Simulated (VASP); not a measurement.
Input of a VASP 6.6.1 run:

Contents of INCAR:

```
SYSTEM = Cu
PREC = Accurate
ENCUT = 520
EDIFF = 1E-8
ISMEAR = -1
SIGMA = 0.03
LREAL = .False.
LASPH = .True.
NELM = 80
ALGO = Normal
ISIF = 2
LWAVE = .False.
LCHARG = .False.
GGA = PE
LEFG = .True.
NBANDS = 12
```

KPOINTS

```
regular mesh
0
Gamma
  20 20 20
  0 0 0
```

POSCAR

```
Cu
1.0
    0.0000000000      1.8148843201      1.8148843201
    1.8148843201      0.0000000000      1.8148843201
    1.8148843201      1.8148843201      0.0000000000
Cu
1
Direct
    0.0000000000      0.0000000000      0.0000000000
```

Potentials or basis: VASP PAW PBE potentials, release 64 (Cu).

Run with:

```sh
$ cat potpaw_PBE.64/Cu/POTCAR > POTCAR
$ mpirun -np 1 vasp_std > vasp.out
```

Estimate the band gap on the k mesh.

zero (an odd number of electrons rules out a gap without spin polarisation).

Predict the pressure.

0.5 GPa.

Timing: the VASP run behind this took 45 s on one MPI rank of Intel Xeon 8259CL. The host was shared with other jobs.
